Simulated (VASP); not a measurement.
Wanted: the native input for a VASP 6.6.1 run.

| Quantity | Value |
| --- | --- |
| Task | single point |
| Functional | PBE |
| Potentials or basis | VASP PAW PBE potentials, release 64 (Al, C) |
| Cutoff | 600 eV |
| k mesh | 6 × 6 × 6 |
| Occupations | gaussian, width 0.1 eV |
| Spin | collinear spin |
| Starting moments | [0.0, 1.0] μB |
| Dipole correction | no |
| Further INCAR settings | ALGO = Normal; EDIFF = 1e-06; NBANDS = 14 |

The structure of AlC lies in POSCAR:

```
AlC
1.0
    3.1993051600      0.0000000000      0.0000000000
    0.0000000000      3.1993051600      0.0000000000
    0.0000000000      0.0000000000      3.1993051600
Al C
1 1
Direct
    0.0000000000      0.0000000000      0.0000000000
    0.5000000000      0.5000000000      0.5000000000
```

The cell was generated, and may not be a known phase.

These files were run (other wordings do the same):

INCAR

```
SYSTEM = AlC
PREC = Accurate
ENCUT = 600
EDIFF = 1E-6
ISMEAR = 0
SIGMA = 0.1
LREAL = .FALSE.
LASPH = .TRUE.
NELM = 200
ALGO = Normal
ISIF = 2
LWAVE = .FALSE.
LCHARG = .TRUE.
ISPIN = 2
MAGMOM = 0 1
LORBIT = 11
GGA = PE
LELF = .TRUE.
LVHAR = .TRUE.
NBANDS = 14
GGA_COMPAT = .FALSE.
```

KPOINTS

```
Automatic mesh
0
G
  6 6 6
  0 0 0
```

Potentials or basis: VASP PAW PBE potentials, release 64 (Al, C).

Launch:

```console
$ cat potpaw_PBE.64/Al/POTCAR potpaw_PBE.64/C/POTCAR > POTCAR
$ mpirun -np 1 vasp_std > vasp.out
```

It gave:

- Pressure: -26.8 GPa
- Net moment: 0.00 μB per cell
- Valence electrons inside the program's atomic spheres: Al 0.61; C 2.05

Caveat: the cell stands under tension.

Run time: 29 s on 1 thread of Intel Xeon 8481C, with other jobs on the host, peak memory 0.17 GiB.
